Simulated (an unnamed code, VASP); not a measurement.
**PtSe2 in VASP and in the unnamed code**

```
CELL_PARAMETERS angstrom
5.55504 3.20720 0.00000
-5.55504 3.20720 0.00000
0.00000 0.00000 20.62000
ATOMIC_POSITIONS crystal
Se 0.33333 0.33333 0.35496
Se 0.66679 0.00085 0.35496
Se 0.99928 0.66679 0.35496
Se 0.33290 0.99967 0.47851
Se 0.66605 0.66723 0.47851
Se 0.00046 0.33408 0.47851
Pt 0.99980 0.00032 0.41672
Pt 0.33314 0.66699 0.41650
Pt 0.66647 0.33366 0.41684
```

Alike in both runs: task single point; functional LDA; k mesh 6 × 6 × 1; occupations gaussian, width 0.04 eV; no spin polarisation.

|  | VASP | unnamed code |
| --- | --- | --- |
| version | VASP 6.6.1 | unnamed code |
| potentials or method | VASP PAW LDA potentials, release 64 (Se, Pt), cutoff 400 eV | scalar-relativistic, plane waves, PAW |
| valence electrons in the cell | 66 | 150 |

|  | VASP | unnamed code | unnamed code less VASP |
| --- | --- | --- | --- |
| gap on the k mesh at the Fermi level (eV) | 1.43 | 1.44 | +0.010 |
| least direct gap on the mesh (eV) | 1.55 | 1.56 | +0.010 |
| rms of the force components (eV/Å) | 0.021 | 0.010 | -0.0109 |

The unnamed code warns that its potentials were made for another functional, while VASP's fit it. LDA's correlation is that of Perdew and Zunger in VASP and of Perdew and Wang (1992) in the unnamed code. VASP's potentials hold 66 valence electrons a cell and the unnamed code's 150, so a difference there can come from the potentials and not from the codes. The unnamed code's warnings: structure snapped to symmetry.

Neither program's run includes spin-orbit coupling.

How long it took:

- unnamed code: 26 s of wall time on 4 threads of an Intel Xeon at 2.5 GHz (Skylake/Cascade Lake), started by `dft run input.yaml --threads 4 --pin off --max-ram 12288MiB --backend cpu --events-out ev --progress --plain --runs-dir out`.

Each run was timed once on a host shared with other jobs, which can slow it. A run may also have computed things that aren't shown. The unnamed code was a development build. These times show the scale of the cost.
